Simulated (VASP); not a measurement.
Set up this calculation in VASP 6.6.1, as the native input.

```yaml
Task: single point
Functional: PBE
Potentials_or_basis: VASP PAW PBE potentials, release 64 (Ga_d, N, O, Hf_pv, C)
Cutoff: 520 eV
k_mesh: 12 × 12 × 1
Occupations: gaussian, width 0.04 eV
Spin: no spin polarisation
Dipole_correction: yes
Further_INCAR_settings: ALGO = Normal; EDIFF = 1e-06; NBANDS = 36; NELMDL = -8
```

The structure of Hf2GaCNO2 (an interface model) lies in POSCAR:

```
Hf2GaCNO2
1.0
    3.2430592324      0.0000000000      0.0000000000
   -1.6215296162      2.8085716812      0.0000000000
    0.0000000000      0.0000000000     23.1800000000
Ga N O Hf C
1 1 2 2 1
Direct
    0.3333333333      0.6666666667      0.3017310554
    0.6666666667      0.3333333333      0.3017151818
    0.0000000000      0.0000000000      0.4857268810
    0.3333333333      0.6666666667      0.6870386077
    0.3333333333      0.6666666667      0.5267173312
    0.0000000000      0.0000000000      0.6460563659
    0.6666666667      0.3333333333      0.5863899006
```

One way to write it, as run:

INCAR

```
SYSTEM = Hf2GaCNO2
PREC     = Accurate       ! precision mode
ENCUT    = 520            ! plane-wave cutoff, eV
EDIFF    = 1E-6           ! SCF threshold, eV
ISMEAR   = 0              ! smearing method
SIGMA    = 0.04           ! smearing width, eV
LREAL    = .FALSE.        ! projectors in reciprocal space
LASPH    = .TRUE.         ! aspherical terms in the spheres
NELM     = 120            ! most SCF steps
ALGO     = Normal         ! electronic algorithm
ISIF     = 2              ! what is computed and relaxed
LWAVE    = .FALSE.        ! write WAVECAR
LCHARG   = .FALSE.        ! write CHGCAR
LDIPOL   = .TRUE.       
IDIPOL   = 3            
DIPOL    = 0.5 0.5 0.505
GGA      = PE             ! functional
NBANDS   = 36             ! bands
GGA_COMPAT= .FALSE.      
NELMDL   = -8
```

KPOINTS

```
regular mesh
0
G
  12 12 1
  0 0 0
```

Potentials or basis: VASP PAW PBE potentials, release 64 (Ga_d, N, O, Hf_pv, C).

Command:

```sh
$ cat potpaw_PBE.64/Ga_d/POTCAR potpaw_PBE.64/N/POTCAR potpaw_PBE.64/O/POTCAR potpaw_PBE.64/Hf_pv/POTCAR potpaw_PBE.64/C/POTCAR > POTCAR
$ mpirun -np 1 vasp_std > vasp.out
```

It gave:

```
Largest force          : 0.178 eV/Å
Band gap on the k mesh : 0.80 eV (least direct gap 1.13 eV)
```

Caveat: semilocal functionals underestimate gaps, and a narrow one can read as zero; spin-orbit coupling is left out, which moves the levels of the heavy elements.

It took 4.2 min on 1 thread of Intel Xeon 8481C, on a shared host, peak memory 0.43 GiB.
